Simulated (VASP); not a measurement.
# Li (Im-3m) in VASP: a series of runs, part 2 of 2

VASP 6.6.1. Earlier steps stand in the parts before.

## (4) Relaxation of cell and atoms, LDA, target pressure 5.6 GPa, at which the enthalpy is minimised

This run uses another cell than the first one, of 14.81 Å³/atom.

INCAR

```
SYSTEM = Li
PREC = Accurate
ENCUT = 600
EDIFF = 1E-7
ISMEAR = -1
SIGMA = 0.08
LREAL = .FALSE.
LASPH = .TRUE.
NELM = 60
ALGO = Normal
ISIF = 3
LWAVE = .FALSE.
LCHARG = .FALSE.
GGA = CA
IBRION = 2
NSW = 60
EDIFFG = -0.005
PSTRESS = 56.0
```

KPOINTS

```
regular mesh
0
G
  17 17 17
  0 0 0
```

POSCAR

```
Li
1.0
   -1.5469715582      1.5469715582      1.5469715582
    1.5469715582     -1.5469715582      1.5469715582
    1.5469715582      1.5469715582     -1.5469715582
Li
1
Direct
    0.0000000000      0.0000000000      0.0000000000
```

Potentials or basis: VASP PAW LDA potentials, release 64 (Li_sv).

Launch:

```bash
$ cat potpaw_LDA.64/Li_sv/POTCAR > POTCAR
$ mpirun -np 1 vasp_std > vasp.out
```

OUTCAR:

```text
SYSTEM = Li
   PREC = Accurate
   ENCUT = 600
   EDIFF = 1E-7
   ISMEAR = -1
   LREAL = .FALSE.
   LASPH = .TRUE.
   NELM = 60
   ISIF = 3
   GGA = CA
   IBRION = 2
   NSW = 60
   EDIFFG = -0.005
   PSTRESS = 56.0

 ion  position               nearest neighbor table
   1  0.000  0.000  0.000-

  LATTYP: Found a body centered cubic cell.
 ALAT       =     3.0939431164

  Lattice vectors:

 A1 = (  -1.5469715582,   1.5469715582,   1.5469715582)
 A2 = (   1.5469715582,  -1.5469715582,   1.5469715582)
 A3 = (   1.5469715582,   1.5469715582,  -1.5469715582)

Analysis of symmetry for initial positions (statically):
=====================================================================
 Subroutine PRICEL returns:
 Original cell was already a primitive cell.

 Routine SETGRP: Setting up the symmetry group for a
 body centered cubic supercell.

 Subroutine GETGRP returns: Found 48 space group operations
 (whereof 48 operations were pure point group operations)
 out of a pool of 48 trial point group operations.

The static configuration has the point symmetry O_h .

Analysis of symmetry for dynamics (positions and initial velocities):
=====================================================================
 Subroutine PRICEL returns:
 Original cell was already a primitive cell.

 Routine SETGRP: Setting up the symmetry group for a
 body centered cubic supercell.

 Subroutine GETGRP returns: Found 48 space group operations
 (whereof 48 operations were pure point group operations)
 out of a pool of 48 trial point group operations.

The dynamic configuration has the point symmetry O_h .

 Subroutine INISYM returns: Found 48 space group operations
[... 165 lines left out ...]
 POSITION                                       TOTAL-FORCE (eV/Angst)
 -----------------------------------------------------------------------------------
      0.00000      0.00000      0.00000         0.000000      0.000000      0.000000
 -----------------------------------------------------------------------------------
    total drift:                                0.000000      0.000000     -0.000000

  FREE ENERGIE OF THE ION-ELECTRON SYSTEM (eV)
  ---------------------------------------------------
  free  energy   TOTEN  =        -1.9853160557 eV

  energy  without entropy=       -1.9746544669  energy(sigma->0) =       -1.97998526

  enthalpy is  TOTEN    =        -1.4677277885 eV   P V=        0.5175882672

--------------------------------------- Ionic step        2  -------------------------------------------

 number of electron       2.9999999 magnetization

 Free energy of the ion-electron system (eV)
  ---------------------------------------------------
  ext. energy  EPLUGINS =         0.00000000
  ---------------------------------------------------
  free energy    TOTEN  =        -1.98481871 eV

  energy without entropy =       -1.97415844  energy(sigma->0) =       -1.97948858

 E-fermi :   1.6530     XC(G=0):  -7.9887

 val. band max:        1.6421805277   @ k =   0.1765   0.1765   0.1765
 cond. band min:       1.6532181111   @ k =   0.4706   0.0000   0.0000
 fundamental gap:      0.0110375834
 Fermi energy:         1.6530404121

 k-point     1 :       0.0000    0.0000    0.0000
  band No.  band energies     occupation
      1     -43.5319      2.00000
      2      -2.2148      2.00000
      3      19.5663      0.00000
      4      19.5663      0.00000
      5      19.5663      0.00000
[... 177 lines left out ...]
 k-point    24 :       0.1765    0.1765    0.0000
  band No.  band energies     occupation
      1     -43.4839      2.00000
      2      -0.3095      2.00000
      3      11.3368      0.00000
      4      13.3014      0.00000
      5      16.0296      0.00000

 [... further k-points ...]

------------------------ aborting loop because EDIFF is reached ----------------------------------------

  FORCE on cell =-STRESS in cart. coord.  units (eV):
  Direction    XX          YY          ZZ          XY          YZ          ZX
  --------------------------------------------------------------------------------------
  -------------------------------------------------------------------------------------
  Total        0.5141899      0.5141899      0.5141899      0.0000000      0.0000000      0.0000000
  in kB       55.6862807     55.6862807     55.6862807      0.0000000      0.0000000      0.0000000
  external PRESSURE =      -0.3137193 kB  Pullay stress =      56.0000000 kB

 VOLUME and BASIS-vectors are now :
 -----------------------------------------------------------------------------
  energy-cutoff  :      600.00
  volume of cell :       14.79
      direct lattice vectors                 reciprocal lattice vectors
    -1.546471731  1.546471731  1.546471731     0.000000000  0.323316612  0.323316612
     1.546471731 -1.546471731  1.546471731     0.323316612  0.000000000  0.323316612
     1.546471731  1.546471731 -1.546471731     0.323316612  0.323316612  0.000000000

 POSITION                                       TOTAL-FORCE (eV/Angst)
 -----------------------------------------------------------------------------------
      0.00000      0.00000      0.00000        -0.000000     -0.000000      0.000000
 -----------------------------------------------------------------------------------
    total drift:                                0.000000      0.000000     -0.000000

  FREE ENERGIE OF THE ION-ELECTRON SYSTEM (eV)
  ---------------------------------------------------
  free  energy   TOTEN  =        -1.9848187117 eV

  energy  without entropy=       -1.9741584403  energy(sigma->0) =       -1.97948858

  enthalpy is  TOTEN    =        -1.4677319816 eV   P V=        0.5170867300

 reached required accuracy - stopping structural energy minimisation
```

It took 4.7 s on 1 thread of Intel Xeon 8481C, shared host; peak memory 0.12 GiB.

What came out:

| Property | Result |
| --- | --- |
| Free energy | -1.9848 eV |
| Relaxed volume | 14.79 Å³/atom |
| Relaxed cell | a = 2.679 Å, b = 2.679 Å, c = 2.679 Å, α = 109.47°, β = 109.47°, γ = 109.47° |
| Space group after relaxing (to 0.1 Å) | Im-3m (No. 229) |
| Energy change on relaxing (the run minimises the enthalpy) | +0.5 meV/atom |
| Ionic steps | 2 |
| Pressure after relaxing | 5.6 GPa |
| Band gap on the k mesh | zero (an odd number of electrons rules out a gap without spin polarisation) |

The path:
```tsv
step	energy change (eV)	largest force (eV/Å)	pressure (GPa)	volume (Å³)
1	0.0000	0.0000	5.53	14.81
2	0.0005	0.0000	5.57	14.79
```

Final structure:
```yaml
crystal:
  lattice:
    - [-1.54647, 1.54647, 1.54647]
    - [1.54647, -1.54647, 1.54647]
    - [1.54647, 1.54647, -1.54647]
  atoms:
    - { symbol: Li, position: [0.00000, 0.00000, 0.00000] }
```

Caveat: the cutoff is under 1.25 times the usual one of these potentials, so pressure, stress and relaxed cells hold a basis-set (Pulay) error; the cell is relaxed towards a set pressure, so the run minimises the enthalpy, not the energy.

## (5) Overview

```tsv
task	cell	cutoff (eV)	gap on the mesh (eV)	pressure (GPa)
relaxation of cell and atoms	relaxed to 5.6 GPa from a = 2.683 Å, angles 109.5°, 1 atom	600	none	5.6
single point	a = 2.683 Å, angles 109.5°, 1 atom	520	none	-
relaxation of cell and atoms	relaxed to 5.6 GPa from a = 2.679 Å, angles 109.5°, 1 atom	600	none	5.6
```

Alike in all rows: level LDA; potentials or basis VASP PAW LDA potentials, release 64 (Li_sv); no spin polarisation; k mesh 17 × 17 × 17; smearing fermi-dirac 0.08 eV.

Caveats: the cutoff is under 1.25 times the usual one of these potentials, so pressure, stress and relaxed cells hold a basis-set (Pulay) error; the cell is relaxed towards a set pressure, so the run minimises the enthalpy, not the energy (at least some runs).

Absolute energies hang on the potentials; compare differences alone.
